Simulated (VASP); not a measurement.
Crystal: Ge.

```
Ge
1.0
     1.87365   -5.46423    0.00000
     1.87365    5.46423    0.00000
     0.00000    0.00000    4.32209
Ge
4
Direct
  0.11189 0.88811 0.94394
  0.61189 0.38811 0.55606
  0.88811 0.11189 0.05606
  0.38811 0.61189 0.44394
```

* Program: VASP 6.6.1
* Task: relaxation of cell and atoms
* Functional: PBEsol
* Potentials or basis: VASP PAW PBE potentials, release 64 (Ge_d)
* Cutoff: 600 eV
* k mesh: 6 × 6 × 6
* Occupations: gaussian, width 0.1 eV
* Spin: no spin polarisation

At the start: pressure -2.1 GPa; volume 22.12 Å³/atom.

Problem. Where does the relaxation end?

Solution. Over 22 steps the energy falls by 202.6 meV/atom and the volume is 18.94 Å³/atom (-14.4 %); space group Cmce (No. 64, to 0.1 Å) before, Fmmm (No. 69, to 0.1 Å).

Step by step:
```
step  energy change (eV)  largest force (eV/Å)  pressure (GPa)  volume (Å³)
   1              0.0000                0.6679           -2.06        88.50
   2             -0.1296                0.7803           -1.04        84.91
   3             -0.3979                1.0290            4.00        74.71
   4              1.1158                0.5676           41.75        56.78
   5             -0.3251                1.1921            6.35        73.20
   6             -0.3275                1.1746            8.34        71.17
   7             -0.3603                1.0938            8.30        70.82
   8             -0.4358                0.8434            8.50        69.78
   9             -0.4789                0.4411           10.76        67.73
  10             -0.5686                0.3719            8.60        69.04
  11             -0.7334                0.2147            2.99        73.09
  12             -0.6895                0.0999           -4.42        81.65
  13             -0.7684                0.1295           -0.94        76.78
  14             -0.7691                0.1378           -0.49        76.29
  15             -0.7690                0.1409           -0.28        76.11
  16             -0.7734                0.1320           -0.30        76.11
  17             -0.7854                0.1029           -0.32        76.09
  18             -0.8052                0.0339           -0.29        76.04
  19             -0.7895                0.1092            0.31        75.86
  20             -0.8064                0.0544           -0.21        75.98
  21             -0.8079                0.0342           -0.23        76.01
  22             -0.8103                0.0493            0.01        75.74
```

Final structure:
```xyz
4
Lattice="1.9158 -5.0299 0.0000 1.9158 5.0299 0.0000 0.0000 0.0000 3.9301" Properties=species:S:1:pos:R:3 pbc="T T T"
Ge    1.9158    3.6802    3.9253
Ge    1.9158   -1.3496    1.9699
Ge    1.9158   -3.6802    0.0048
Ge    1.9158    1.3496    1.9602
```

Caveat: the PAW data sets were made with another functional, which shifts forces and pressure a little; the relaxation stopped at a loose force limit of 0.05 eV/Å, so its end isn't a converged minimum.

The PBEsol cell relaxation behind this (4 atoms in its input) took 25 min of wall time on one MPI rank of Intel Xeon 6975P-C (Granite Rapids). Launch command: `mpirun -np 1 vasp_std > vasp.out`. The host was shared with other jobs.
